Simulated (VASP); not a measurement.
The system is P.

```
P
1.0
     1.61411   -5.35348    0.00000
     1.61411    5.35348    0.00000
     0.00000    0.00000    4.45088
P
4
Direct
  0.90414 0.09586 0.58882
  0.09586 0.90414 0.41118
  0.59586 0.40414 0.08882
  0.40414 0.59586 0.91118
```

Program: VASP 6.6.1. Alike in all runs: task single point; potentials or basis VASP PAW PBE potentials, release 64 (P); cell as given; k mesh 8 × 8 × 6; cutoff (eV) 520.

Task: Order these runs on this cell by their pressure, lowest first.
A. level PBEsol+D3(BJ); spin off; smearing fermi-dirac 0.05 eV
B. level PBEsol; spin collinear; smearing gaussian 0.1 eV
C. level revPBE; spin off; smearing fermi-dirac 0.05 eV

Result: A (2.0 GPa), B (4.5 GPa), C (8.4 GPa).

Caveats: the PAW data sets were made with another functional, which shifts forces and pressure a little; the cell stands under pressure (at least some runs).

Cost: 3 timed runs behind this (inputs of 4 atoms) took 94 s to 3.4 min of wall time each, on one MPI rank of Intel Xeon 6975P-C (Granite Rapids) or Intel Xeon Platinum 8375C (Ice Lake). The hosts were shared with other jobs, which can slow a run.
